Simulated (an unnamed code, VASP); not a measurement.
One calculation of PbSe, two programs

Contents of INCAR:

```
SYSTEM = PbSe
PREC = Accurate
ENCUT = 520
EDIFF = 1E-6
ISMEAR = -1
SIGMA = 0.1
LREAL = .False.
LASPH = .True.
NELM = 100
ALGO = Normal
ISIF = 2
LWAVE = .False.
LCHARG = .False.
GGA = CA
NBANDS = 17
```

File KPOINTS:

```
regular mesh
0
Gamma
  10 10 10
  0 0 0
```

Contents of POSCAR:

```
PbSe
1.0
    0.0000000000      3.0203918573      3.0203918573
    3.0203918573      0.0000000000      3.0203918573
    3.0203918573      3.0203918573      0.0000000000
Pb Se
1 1
Direct
    0.0000000000      0.0000000000      0.0000000000
    0.5000000000      0.5000000000      0.5000000000
```

Input for the unnamed code:

```yaml
crystal:
  lattice:
    - [0.0, 3.02039185732, 3.02039185732]
    - [3.02039185732, 0.0, 3.02039185732]
    - [3.02039185732, 3.02039185732, 0.0]
  atoms:
    - { symbol: Pb, position: [0.0, 0.0, 0.0] }
    - { symbol: Se, position: [0.5, 0.5, 0.5] }
kpoints:
  mp_grid: { grid: [10, 10, 10] }
scf:
  occupations: { method: fermi_dirac, width: 0.1 }
hamiltonian:
  xc: lda
  pseudopotentials: { kind: paw }
output:
  forces: true
  stress: true
  eigenvalues: true
  eigenstates:
    nscf_kmesh: { grid: [16, 16, 16] }
    de_dk: true
    e_range: [-14, 14]
  optics:
    e_range: [0, 30]
    de: 0.2
    sigma: 0.1
    bands: { spectra_wanted_up_to: 30 }
    nscf_kmesh: { grid: [16, 16, 16] }
    drude_damping: 0.2
checkpoint:
  write: ck
  write_wavefunctions: false
```

Alike in both runs: task single point; functional LDA; k mesh 10 × 10 × 10; occupations fermi-dirac, width 0.1 eV; no spin polarisation.

```csv
,VASP,unnamed code
version,VASP 6.6.1,unnamed code
potentials or method,"VASP PAW LDA potentials, release 64 (Pb_d, Se)","PAW with the unnamed code's default frozen-core files, scalar-relativistic"
plane-wave cutoff (eV),520,420
valence electrons in the cell,20,30
```

|  | VASP | unnamed code | unnamed code less VASP |
| --- | --- | --- | --- |
| pressure (GPa) | 0.1 | 0.0 | -0.12 |

LDA's correlation is that of Perdew and Zunger in VASP and of Perdew and Wang (1992) in the unnamed code. VASP's potentials hold 20 valence electrons a cell and the unnamed code's 30, so a difference there can come from the potentials and not from the codes. The unnamed code's warnings: optics on partly filled bands.

Neither program's run includes spin-orbit coupling.

Cost of the runs:

- unnamed code: 289 s of wall time on 1 thread of an Arm Neoverse V2, started by `dft run input.yaml --threads 1 --pin off --max-ram 3072MiB --backend cpu --events-out ev --progress --plain --runs-dir out`.

Each time is that of a single run on a shared host, so it is rough. A time includes anything else that the run computed. The unnamed code was a development build.
